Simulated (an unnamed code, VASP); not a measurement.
## Two plane-wave programs on TePb3Se2

File INCAR:

```
  PREC = Accurate
  ENCUT = 520
  EDIFF = 1E-6
  ISMEAR = 0
  SIGMA = 0.1
  LREAL = False
  LASPH = True
  NELM = 60
  ALGO = Normal
  ISIF = 2
  LWAVE = False
  LCHARG = False
  GGA = PE
  NBANDS = 39
```

The input KPOINTS:

```
Automatic mesh
0
Gamma
  6 6 6
```

File POSCAR:

```
TePb3Se2
1.0
   -2.2135152200      2.2135152200      9.3911497300
    2.2135152200     -2.2135152200      9.3911497300
    2.2135152200      2.2135152200     -9.3911497300
Te Pb Se
1 3 2
Direct
    0.5000000000      0.5000000000      0.0000000000
    0.0000000000      0.0000000000      0.0000000000
    0.6666666700      0.6666666700      0.0000000000
    0.3333333300      0.3333333300      0.0000000000
    0.1666666700      0.1666666700      0.0000000000
    0.8333333300      0.8333333300      0.0000000000
```

Input for the unnamed code:

```yaml
crystal:
  lattice:
    - [-2.21351522, 2.21351522, 9.39114973]
    - [2.21351522, -2.21351522, 9.39114973]
    - [2.21351522, 2.21351522, -9.39114973]
  atoms:
    - { symbol: Te, position: [0.5, 0.5, 0.0] }
    - { symbol: Pb, position: [0.0, 0.0, 0.0] }
    - { symbol: Pb, position: [0.66666667, 0.66666667, 0.0] }
    - { symbol: Pb, position: [0.33333333, 0.33333333, 0.0] }
    - { symbol: Se, position: [0.16666667, 0.16666667, 0.0] }
    - { symbol: Se, position: [0.83333333, 0.83333333, 0.0] }
basis:
  ecutwfc: 420
kpoints:
  mp_grid: { grid: [6, 6, 6] }
hamiltonian:
  xc: pbe
scf:
  occupations: { method: gaussian, width: 0.1 }
  lower_state_search: "off"
output:
  forces: true
  stress: true
  eigenvalues: true
```

Alike in both runs: task single point; functional PBE; k mesh 6 × 6 × 6; occupations gaussian, width 0.1 eV; no spin polarisation.

```csv
,VASP,unnamed code
version,VASP 6.6.1,unnamed code
potentials or method,"VASP PAW PBE potentials, release 64 (Te, Pb_d, Se)","scalar-relativistic, plane waves, PAW"
plane-wave cutoff (eV),520,420
valence electrons in the cell,60,90
```

```tsv
	VASP	unnamed code	unnamed code less VASP
gap on the k mesh at the Fermi level (eV)	0.42	0.42	-0.005
least direct gap on the mesh (eV)	0.42	0.42	-0.005
pressure (GPa)	1.9	2.0	+0.03
rms of the force components (eV/Å)	0.137	0.137	0.0000
```

Atom by atom the forces differ by 0.000 eV/Å (rms over components). The functional is the same, so the differences come from potentials, cutoffs and numerics. VASP's potentials hold 60 valence electrons a cell and the unnamed code's 90, so a difference there can come from the potentials and not from the codes.

Neither program's run includes spin-orbit coupling.

Time and hardware:

|  | unnamed code | VASP |
| --- | --- | --- |
| wall time | 38 s | not given |
| run on | 1 thread | 1 core |
| processor | Intel Xeon at 2.5 GHz (Skylake/Cascade Lake) | Intel Xeon Platinum 8559C (Emerald Rapids) |
| launch command | `dft run input.yaml --threads 1 --pin off --max-ram 2560MiB --backend cpu --events-out ev --progress --plain --runs-dir out` | `mpirun -np 1 vasp_std > vasp.out` |

Each run was timed once on a shared host, so it is rough. A time includes anything else that the run computed. The unnamed code was a development build.
